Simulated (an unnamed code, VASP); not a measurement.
## Si2Mo in VASP and in the unnamed code

```
Si Mo
1.0
    -1.58715    1.58715    3.88905
     1.58715   -1.58715    3.88905
     1.58715    1.58715   -3.88905
Si Mo
2 1
Direct
  0.66478 0.66478 0.00000
  0.33522 0.33522 0.00000
  0.00000 0.00000 0.00000
```

Alike in both runs: functional LDA; k mesh 18 × 18 × 18; occupations gaussian, width 0.1 eV; no spin polarisation.

The unnamed code relaxed the structure, and its values are those at the end. VASP's run is a single point on that final structure, the one shown.

```csv
,VASP,unnamed code
version,VASP 6.6.1,unnamed code
potentials or method,"VASP PAW LDA potentials, release 64 (Si, Mo_sv), cutoff 520 eV","scalar-relativistic, plane waves, PAW"
valence electrons in the cell,22,22
```

```tsv
	VASP	unnamed code	unnamed code less VASP
gap on the k mesh at the Fermi level (eV)	none	none	-
pressure (GPa)	0.6	0.0	-0.61
rms of the force components (eV/Å)	0.005	0.000	-0.0052
```

LDA's correlation is that of Perdew and Zunger in VASP and of Perdew and Wang (1992) in the unnamed code. A gap of «none» marks a metal or a gap that the smearing closes.

Run times:

|  | VASP | unnamed code |
| --- | --- | --- |
| wall time | not given | 41 s |
| run on | 1 core | 2 threads |
| processor | AMD EPYC 7R13 | Intel Xeon Platinum 8375C (Ice Lake) |
| launch command | `mpirun -np 1 vasp_std > vasp.out` | `dft run input.yaml --threads 2 --pin off --max-ram 5120MiB --backend cpu --events-out ev --progress --plain --runs-dir out` |

Each time is that of a single run on a host shared with other jobs, which can slow it. The unnamed code's time covers its whole relaxation, of 6 steps. The unnamed code was a development build.
